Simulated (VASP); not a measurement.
A run of VASP 6.6.1:

INCAR

```
PREC = Accurate
ENCUT = 500
EDIFF = 1E-7
ISMEAR = 0
SIGMA = 0.2
LREAL = False
LASPH = True
NELM = 120
ALGO = Normal
ISIF = 3
LWAVE = False
LCHARG = False
GGA = PE
IBRION = 2
NSW = 36
EDIFFG = -0.08
GGA_COMPAT = False
NELMIN = 4
```

File KPOINTS:

```
Automatic mesh
0
Gamma
  4 4 4
```

POSCAR

```
Si6Sn
1.0
    0.0000000000      3.9426136900      3.9426136900
    3.9426136900      0.0000000000      3.9426136900
    3.9426136900      3.9426136900      0.0000000000
Si Sn
6 1
Direct
    0.5000000000      0.0000000000      0.0000000000
    0.0000000000      0.5000000000      0.5000000000
    0.0000000000      0.5000000000      0.0000000000
    0.5000000000      0.0000000000      0.5000000000
    0.0000000000      0.0000000000      0.5000000000
    0.5000000000      0.5000000000      0.0000000000
    0.5000000000      0.5000000000      0.5000000000
```

Potentials or basis: VASP PAW PBE potentials, release 64 (Si, Sn_d).

Run with:

```console
$ cat potpaw_PBE.64/Si/POTCAR potpaw_PBE.64/Sn_d/POTCAR > POTCAR
$ mpirun -np 1 vasp_std > vasp.out
```

Hardware: 1 thread of Intel Xeon 8481C, with other jobs on the host.

Problem. Estimate the wall time of this run.

Solution. It took 59 s on 1 thread of Intel Xeon 8481C (shared host), peak memory 0.27 GiB. Counts: scf iterations 32, k points 8, ion steps 3.
